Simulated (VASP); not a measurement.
A run of VASP 6.6.1 is set up as follows.

The input INCAR:

```
SYSTEM = Ti
  PREC = Accurate
  ENCUT = 520
  EDIFF = 1E-6
  ISMEAR = 0
  SIGMA = 0.1
  LREAL = .False.
  LASPH = .True.
  NELM = 60
  ALGO = Normal
  ISIF = 2
  LWAVE = .False.
  LCHARG = .False.
  LDIPOL = .True.
  IDIPOL = 3
  DIPOL = 0.5 0.5 0.411
  GGA = PE
  NBANDS = 84
  KPAR = 2
```

KPOINTS

```
regular mesh
0
Gamma
  4 4 1
  0 0 0
```

Contents of POSCAR:

```
Ti
1.0
    5.8152957309      0.0000000000      0.0000000000
   -2.9076478655      5.0361938335      0.0000000000
    0.0000000000      0.0000000000     24.9884690814
Ti
12
Direct
    0.3333333333      0.1666666667      0.3201476639
    0.3333333333      0.6666666667      0.3201476639
    0.8333333333      0.1666666667      0.3201476639
    0.8333333333      0.6666666667      0.3201476639
    0.6686992082      0.3346002491      0.4107359093
    0.6666055056      0.8335415257      0.4058621427
    0.1670664865      0.3349643684      0.4104087390
    0.1658486199      0.8298295344      0.4093395449
    0.0074408659      0.5149004057      0.5164620096
   -0.0090526888     -0.0098913322      0.4971687158
    0.5074293744      0.5139330043      0.4987157867
    0.5002658838     -0.0100791517      0.4982068761
```

Potentials or basis: VASP PAW PBE potentials, release 64 (Ti_sv).

Run with:

```bash
$ cat potpaw_PBE.64/Ti_sv/POTCAR > POTCAR
$ mpirun -np 2 vasp_std > vasp.out
```

**Question.** Predict the largest force.

**Answer.** 0.513 eV/Å.

**Question.** Estimate the band gap on the k mesh.

**Answer.** Zero (bands 72 and 73 overlap by 0.66 eV).

Forces in eV/Å, atoms in the order of the input:
```
Ti   0.011  0.036  0.403
Ti  -0.106 -0.108 -0.172
Ti  -0.006  0.187 -0.073
Ti   0.107 -0.112 -0.134
Ti   0.024  0.015  0.061
Ti   0.015  0.003  0.010
Ti  -0.030  0.007  0.058
Ti  -0.012 -0.027  0.061
Ti   0.005 -0.005 -0.513
Ti  -0.006  0.008  0.155
Ti  -0.001 -0.013  0.088
Ti  -0.002  0.008  0.057
```

The PBE single point behind this (12 atoms in its input) took 14 min (wall time) on 2 MPI ranks of Intel Xeon 6975P-C (Granite Rapids). The host was shared with other jobs.
